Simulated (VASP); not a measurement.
# ScAlN2 (R-3m) in VASP: a series of runs, part 2 of 2

VASP 6.6.1. The steps go on from the part before.

## 5. Single point, PBE (volume changed by +5%)

Input file INCAR:

```
SYSTEM = ScAlN2
ALGO = Normal
EDIFF = 1E-7
ENCUT = 520
GGA = PE
ISIF = 2
ISMEAR = 0
LASPH = .TRUE.
LCHARG = .FALSE.
LREAL = .FALSE.
LWAVE = .FALSE.
NBANDS = 20
NELM = 80
PREC = Accurate
SIGMA = 0.01
```

Input file KPOINTS:

```
k-points
0
G
  4 4 4
  0 0 0
```

Input file POSCAR:

```
ScAlN2
1.0
    1.5433628421      0.8910609523      4.9959812348
   -1.5433628421      0.8910609523      4.9959812348
    0.0000000000     -1.7821219046      4.9959812348
Sc Al N
1 1 2
Direct
    1.0000000000      0.0000000000      0.0000000000
    0.5000000000      0.5000000000      0.5000000000
    0.2433103317      0.2433103317      0.2433103317
    0.7566896683      0.7566896683      0.7566896683
```

Potentials or basis: VASP PAW PBE potentials, release 64 (Sc_sv, Al, N).

Launch:

```
$ cat potpaw_PBE.64/Sc_sv/POTCAR potpaw_PBE.64/Al/POTCAR potpaw_PBE.64/N/POTCAR > POTCAR
$ mpirun -np 1 vasp_std > vasp.out
```

OUTCAR:

```text
SYSTEM = ScAlN2
   EDIFF = 1E-7
   ENCUT = 520
   GGA = PE
   ISIF = 2
   ISMEAR = 0
   LASPH = .TRUE.
   LREAL = .FALSE.
   NELM = 80
   PREC = Accurate

 ion  position               nearest neighbor table
   1  0.000  0.000  0.000-   4 2.24   3 2.24   4 2.24   4 2.24   3 2.24   3 2.24   2 3.07   2 3.07
                             2 3.07   2 3.07   2 3.07   2 3.07
   2  0.500  0.500  0.500-   3 2.12   4 2.12   3 2.12   3 2.12   4 2.12   4 2.12   1 3.07   1 3.07
                             1 3.07   1 3.07   1 3.07   1 3.07
   3  0.243  0.243  0.243-   2 2.12   2 2.12   2 2.12   1 2.24   1 2.24   1 2.24
   4  0.757  0.757  0.757-   2 2.12   2 2.12   2 2.12   1 2.24   1 2.24   1 2.24

  LATTYP: Found a trigonal (rhomboedric) cell.
 ALAT       =     5.3043177678
 COS(alpha) =     0.8306804879

  Lattice vectors:

 A1 = (   1.5433628421,   0.8910609523,   4.9959812348)
 A2 = (  -1.5433628421,   0.8910609523,   4.9959812348)
 A3 = (   0.0000000000,  -1.7821219046,   4.9959812348)

Analysis of symmetry for initial positions (statically):
=====================================================================
 Subroutine PRICEL returns:
 Original cell was already a primitive cell.

 Routine SETGRP: Setting up the symmetry group for a
 trigonal (rhombohedral) supercell.

 Subroutine GETGRP returns: Found 12 space group operations
 (whereof 12 operations were pure point group operations)
 out of a pool of 12 trial point group operations.

The static configuration has the point symmetry D_3d.

Analysis of symmetry for dynamics (positions and initial velocities):
=====================================================================
 Subroutine PRICEL returns:
 Original cell was already a primitive cell.

 Routine SETGRP: Setting up the symmetry group for a
 trigonal (rhombohedral) supercell.

 Subroutine GETGRP returns: Found 12 space group operations
 (whereof 12 operations were pure point group operations)
 out of a pool of 12 trial point group operations.

The dynamic configuration has the point symmetry D_3d.

 Subroutine INISYM returns: Found 12 space group operations
 (whereof 12 operations are pure point group operations),
 and found     1 'primitive' translations

----------------------------------------------------------------------------------------

                                     Primitive cell

  volume of cell :      41.2238

  direct lattice vectors                    reciprocal lattice vectors
     1.543362842  0.891060952  4.995981235     0.323967888  0.187042947  0.066720293
    -1.543362842  0.891060952  4.995981235    -0.323967888  0.187042947  0.066720293
     0.000000000 -1.782121905  4.995981235     0.000000000 -0.374085894  0.066720293

  length of vectors
     5.304317768  5.304317768  5.304317768     0.379989281  0.379989281  0.379989281

  position of ions in fractional coordinates (direct lattice)
     0.000000000  0.000000000  0.000000000
     0.500000000  0.500000000  0.500000000
     0.243310332  0.243310332  0.243310332
     0.756689668  0.756689668  0.756689668

  ion indices of the primitive-cell ions
   primitive index   ion index
                 1           1
                 2           2
                 3           3
                 4           4

----------------------------------------------------------------------------------------
[... 31 lines left out ...]
  0.500000  0.250000 -0.000000     12.000000
 -0.250000  0.250000  0.000000      6.000000
  0.500000  0.500000 -0.000000      3.000000
  0.250000  0.250000  0.250000      2.000000
  0.500000  0.250000  0.250000      6.000000
 -0.250000  0.250000  0.250000      6.000000
  0.500000  0.500000  0.250000      6.000000
 -0.250000  0.500000  0.250000      6.000000
  0.500000  0.500000  0.500000      1.000000
   k-points           NKPTS =     13   k-points in BZ     NKDIM =     13   number of bands    NBANDS=     20
   number of dos      NEDOS =    301   number of ions     NIONS =      4
   total plane-waves  NPLWV =  64000
   dimension x,y,z NGX =    40 NGY =   40 NGZ =   40
   dimension x,y,z NGXF=    80 NGYF=   80 NGZF=   80
   ions per type =               1   1   2
   NGX,Y,Z   is equivalent  to a cutoff of  12.54, 12.54, 12.54 a.u.
   NGXF,Y,Z  is equivalent  to a cutoff of  25.07, 25.07, 25.07 a.u.
 SYSTEM =  ScAlN2
   PREC   = accura    normal or accurate (medium, high low for compatibility)
   ISTART =      0    job   : 0-new  1-cont  2-samecut
   ICHARG =      2    charge: 1-file 2-atom 10-const
   ISPIN  =      1    spin polarized calculation?
   LNONCOLLINEAR =      F non collinear calculations
   LSORBIT =      F    spin-orbit coupling
   LASPH  =      T    aspherical Exc in radial PAW
   ENCUT  =  520.0 eV  38.22 Ry    6.18 a.u.   9.86  9.86  9.86*2*pi/ulx,y,z
   NELM   =     80;   NELMIN=  2; NELMDL= -5     # of ELM steps
   EDIFF  = 0.1E-06   stopping-criterion for ELM
   LREAL  =      F    real-space projection
   EDIFFG = 0.1E-05   stopping-criterion for IOM
   NSW    =      0    number of steps for IOM
   IBRION =     -1    ionic relax: 0-MD 1-quasi-New 2-CG
   NFREE  =      0    steps in history (QN), initial steepest desc. (CG)
   ISIF   =      2    stress and relaxation
   ISYM   =      2    0-nonsym 1-usesym 2-fastsym
   POTIM  = 0.5000    time-step for ionic-motion
   TEBEG  =    0.0;   TEEND  =   0.0 temperature during run
   PSTRESS=    0.0 pullay stress
   NELECT =      24.0000    total number of electrons
   NUPDOWN=      -1.0000    fix difference up-down
   EMIN   =  10.00;   EMAX   =-10.00  energy-range for DOS
   EFERMI =   0.00;   METHOD = LEGACY
   ISMEAR =     0;   SIGMA  =   0.01  broadening in eV -4-tet -1-fermi 0-gaus
   EFERMI_NEDOS =   21; number of points for ismear=-14 and -15
   IALGO  =     38    algorithm
   IMIX   =      4    mixing-type and parameters
     AMIX     =   0.40;   BMIX     =  1.00
     AMIX_MAG =   1.60;   BMIX_MAG =  1.00
  volume/ion in A,a.u.               =      10.31        69.55
  Fermi-wavevector in a.u.,A,eV,Ry     =   1.366982  2.583221 25.424382  1.868639
  Thomas-Fermi vector in A             =   2.493075
   LORBIT       =      0    0 simple, 1 ext, 2 COOP (PROOUT), +10 PAW based schemes
   GGA     = PE    functional components
   LHFCALC =     F    Hartree Fock is set to
   AEXX    =    0.0000 exact exchange contribution
   IVDW    =     0    specifies the selected vdW correction
   LEPSILON=     F    determine dielectric tensor
   LRPA    =     F    only Hartree local field effects (RPA)
 non-spin polarized calculation
 Gauss-broadening in eV      SIGMA  =   0.01
  energy-cutoff  :      520.00
  volume of cell :       41.22
 maximum number of plane-waves:      1122
   NGX = 19   NGY = 19   NGZ = 19

 number of electron      24.0000000 magnetization

 Free energy of the ion-electron system (eV)
  ---------------------------------------------------
  ext. energy  EPLUGINS =         0.00000000
  ---------------------------------------------------
  free energy    TOTEN  =       -32.52323039 eV

  energy without entropy =      -32.52323039  energy(sigma->0) =      -32.52323039

 E-fermi :   7.3071     XC(G=0): -11.8617

 val. band max:        7.2097636996   @ k =   0.0000   0.0000   0.0000
 cond. band min:       8.0044333398   @ k =   0.5000   0.5000  -0.0000
 fundamental gap:      0.7946696402
 Fermi energy:         7.3071264451

 k-point     1 :       0.0000    0.0000    0.0000
  band No.  band energies     occupation
      1     -41.3420      2.00000
      2     -20.1209      2.00000
      3     -19.7172      2.00000
      4     -19.7172      2.00000
      5      -8.3948      2.00000
      6      -5.7070      2.00000
[... 288 lines left out ...]
     19      13.5520      0.00000
     20      17.8888      0.00000

------------------------ aborting loop because EDIFF is reached ----------------------------------------

  FORCE on cell =-STRESS in cart. coord.  units (eV):
  Direction    XX          YY          ZZ          XY          YZ          ZX
  --------------------------------------------------------------------------------------
  -------------------------------------------------------------------------------------
  Total       -1.4473314     -1.4473314     -1.8369709      0.0000000      0.0000000      0.0000000
  in kB      -56.2511076    -56.2511076    -71.3945975      0.0000000      0.0000000      0.0000000
  external PRESSURE =     -61.2989376 kB  Pullay stress =       0.0000000 kB

 VOLUME and BASIS-vectors are now :
 -----------------------------------------------------------------------------
  energy-cutoff  :      520.00
  volume of cell :       41.22
      direct lattice vectors                 reciprocal lattice vectors
     1.543362842  0.891060952  4.995981235     0.323967888  0.187042947  0.066720293
    -1.543362842  0.891060952  4.995981235    -0.323967888  0.187042947  0.066720293
     0.000000000 -1.782121905  4.995981235     0.000000000 -0.374085894  0.066720293

 POSITION                                       TOTAL-FORCE (eV/Angst)
 -----------------------------------------------------------------------------------
      0.00000      0.00000      0.00000         0.000000     -0.000000      0.000000
      0.00000      0.00000      7.49397         0.000000     -0.000000     -0.000000
      0.00000      0.00000      3.64672         0.000000      0.000000      0.067653
      0.00000      0.00000     11.34122         0.000000     -0.000000     -0.067653
 -----------------------------------------------------------------------------------
    total drift:                                0.000000      0.000000      0.000000

  FREE ENERGIE OF THE ION-ELECTRON SYSTEM (eV)
  ---------------------------------------------------
  free  energy   TOTEN  =       -32.5232303919 eV

  energy  without entropy=      -32.5232303919  energy(sigma->0) =      -32.52323039
```

stdout:

```text
POSCAR found type information on POSCAR ScAlN
 POSCAR found :  3 types and       4 ions
 scaLAPACK will be used
 LDA part: xc-table for (Slater+PW92), standard interpolation
 POSCAR, INCAR and KPOINTS ok, starting setup
 FFT: planning ... GRIDC
 FFT: planning ... GRID_SOFT
 FFT: planning ... GRID
 WAVECAR not read
 entering main loop
```

It took 27 s on 1 thread of AMD EPYC 9R45 (Zen 5), shared host; peak memory 0.2 GiB.

What came out:

```
Free energy            : -32.5232 eV
Pressure               : -6.1 GPa
Largest force          : 0.068 eV/Å
Band gap on the k mesh : 0.79 eV, indirect (least direct gap 2.58 eV)
```

Forces on the atoms (eV/Å):
```
Sc   0.000  0.000  0.000
Al   0.000  0.000  0.000
N    0.000  0.000  0.068
N    0.000  0.000 -0.068
```

Caveat: the k points lie up to 0.60 Å⁻¹ apart. A k mesh can miss the band edges.

## 6. Single point, PBE (volume changed by +10%)

Input file INCAR:

```
SYSTEM = ScAlN2
  PREC = Accurate
  ENCUT = 520
  EDIFF = 1E-6
  ISMEAR = 0
  SIGMA = 0.01
  LREAL = .FALSE.
  LASPH = .TRUE.
  NELM = 100
  ALGO = Normal
  ISIF = 2
  LWAVE = .FALSE.
  LCHARG = .FALSE.
  GGA = PE
  NBANDS = 20
```

Input file KPOINTS:

```
regular mesh
0
G
  4 4 4
  0 0 0
```

Input file POSCAR:

```
ScAlN2
1.0
    1.5674817822      0.9049860289      5.0740560524
   -1.5674817822      0.9049860289      5.0740560524
    0.0000000000     -1.8099720578      5.0740560524
Sc Al N
1 1 2
Direct
    1.0000000000      0.0000000000      0.0000000000
    0.5000000000      0.5000000000      0.5000000000
    0.2433103317      0.2433103317      0.2433103317
    0.7566896683      0.7566896683      0.7566896683
```

Potentials or basis: VASP PAW PBE potentials, release 64 (Sc_sv, Al, N).

Launch:

```
$ cat potpaw_PBE.64/Sc_sv/POTCAR potpaw_PBE.64/Al/POTCAR potpaw_PBE.64/N/POTCAR > POTCAR
$ mpirun -np 1 vasp_std > vasp.out
```

OUTCAR:

```text
SYSTEM = ScAlN2
   PREC = Accurate
   ENCUT = 520
   EDIFF = 1E-6
   ISMEAR = 0
   LREAL = .FALSE.
   LASPH = .TRUE.
   NELM = 100
   ISIF = 2
   GGA = PE

 ion  position               nearest neighbor table
   1  0.000  0.000  0.000-   4 2.27   3 2.27   4 2.27   4 2.27   3 2.27   3 2.27   2 3.12   2 3.12
                             2 3.12   2 3.12   2 3.12   2 3.12
   2  0.500  0.500  0.500-   3 2.15   4 2.15   3 2.15   3 2.15   4 2.15   4 2.15   1 3.12   1 3.12
                             1 3.12   1 3.12   1 3.12   1 3.12
   3  0.243  0.243  0.243-   2 2.15   2 2.15   2 2.15   1 2.27   1 2.27   1 2.27
   4  0.757  0.757  0.757-   2 2.15   2 2.15   2 2.15   1 2.27   1 2.27   1 2.27

[... 487 lines left out ...]
  -------------------------------------------------------------------------------------
  Total       -3.7476923     -3.7476923     -4.1210618      0.0000000     -0.0000000      0.0000000
  in kB     -139.0348330   -139.0348330   -152.8863868      0.0000000     -0.0000000      0.0000000
  external PRESSURE =    -143.6520176 kB  Pullay stress =       0.0000000 kB

 VOLUME and BASIS-vectors are now :
 -----------------------------------------------------------------------------
  energy-cutoff  :      520.00
  volume of cell :       43.19
      direct lattice vectors                 reciprocal lattice vectors
     1.567481782  0.904986029  5.074056052     0.318982974  0.184164906  0.065693664
    -1.567481782  0.904986029  5.074056052    -0.318982974  0.184164906  0.065693664
     0.000000000 -1.809972058  5.074056052     0.000000000 -0.368329811  0.065693664

 POSITION                                       TOTAL-FORCE (eV/Angst)
 -----------------------------------------------------------------------------------
      0.00000      0.00000      0.00000         0.000000     -0.000000      0.000000
      0.00000      0.00000      7.61108        -0.000000      0.000000      0.000000
      0.00000      0.00000      3.70371         0.000000     -0.000000      0.138670
      0.00000      0.00000     11.51846         0.000000     -0.000000     -0.138670
 -----------------------------------------------------------------------------------
    total drift:                                0.000000      0.000000      0.000000

  FREE ENERGIE OF THE ION-ELECTRON SYSTEM (eV)
  ---------------------------------------------------
  free  energy   TOTEN  =       -32.3973539286 eV

  energy  without entropy=      -32.3973539286  energy(sigma->0) =      -32.39735393
```

OSZICAR:

```text
N       E                     dE             d eps       ncg     rms          rms(c)
DAV:   1     0.205217579346E+03    0.20522E+03   -0.11167E+04   520   0.123E+03
DAV:   2    -0.139279815553E+02   -0.21915E+03   -0.21107E+03   528   0.365E+02
DAV:   3    -0.380705754856E+02   -0.24143E+02   -0.23385E+02   772   0.111E+02
DAV:   4    -0.388291401688E+02   -0.75856E+00   -0.75678E+00   784   0.206E+01
DAV:   5    -0.388361335585E+02   -0.69934E-02   -0.69898E-02   652   0.193E+00    0.155E+01
DAV:   6    -0.325292708226E+02    0.63069E+01   -0.27112E+01   848   0.424E+01    0.609E+00
DAV:   7    -0.324624919830E+02    0.66779E-01   -0.14902E+00   780   0.978E+00    0.421E+00
DAV:   8    -0.324069887649E+02    0.55503E-01   -0.29839E-01   820   0.633E+00    0.882E-01
DAV:   9    -0.323991866843E+02    0.78021E-02   -0.18100E-02   772   0.167E+00    0.516E-01
DAV:  10    -0.323974839921E+02    0.17027E-02   -0.13404E-02   824   0.109E+00    0.160E-01
DAV:  11    -0.323974387002E+02    0.45292E-04   -0.23091E-03   676   0.283E-01    0.638E-02
DAV:  12    -0.323973647193E+02    0.73981E-04   -0.70076E-04   852   0.249E-01    0.278E-02
DAV:  13    -0.323973545291E+02    0.10190E-04   -0.49842E-05   808   0.728E-02    0.668E-03
DAV:  14    -0.323973539286E+02    0.60042E-06   -0.57967E-06   680   0.238E-02
   1 F= -.32397354E+02 E0= -.32397354E+02  d E =-.718837E-36
```

Run time: 24 s. Hardware: 1 thread of AMD EPYC 9R45 (Zen 5), shared host; peak memory 0.2 GiB.

What came out:

- Free energy: -32.3974 eV
- Pressure: -14.4 GPa
- Largest force: 0.139 eV/Å
- Band gap on the k mesh: 0.85 eV, indirect (least direct gap 2.58 eV)

Forces in eV/Å, atoms in the order of the input:
```
Sc   0.000  0.000  0.000
Al   0.000  0.000  0.000
N    0.000  0.000  0.139
N    0.000  0.000 -0.139
```

Caveat: the k points lie up to 0.59 Å⁻¹ apart. A k mesh can miss the band edges.

## 7. Overview

```tsv
cell	gap on the mesh (eV)	pressure (GPa)	largest force (eV/Å)
a = 5.130 Å, angles 33.8°, 4 atoms	0.62	18.0	0.13
a = 5.039 Å, angles 33.8°, 4 atoms	0.50	35.5	0.27
a = 5.219 Å, angles 33.8°, 4 atoms	0.72	4.4	0.02
a = 5.304 Å, angles 33.8°, 4 atoms	0.79	-6.1	0.07
a = 5.387 Å, angles 33.8°, 4 atoms	0.85	-14.4	0.14
```

Alike in all rows: task single point; level PBE; potentials or basis VASP PAW PBE potentials, release 64 (Sc_sv, Al, N); no spin polarisation; k mesh 4 × 4 × 4; cutoff (eV) 520; smearing gaussian 0.01 eV.

Caveats: all runs use coarse meshes.

Absolute energies hang on the potentials; compare differences alone.
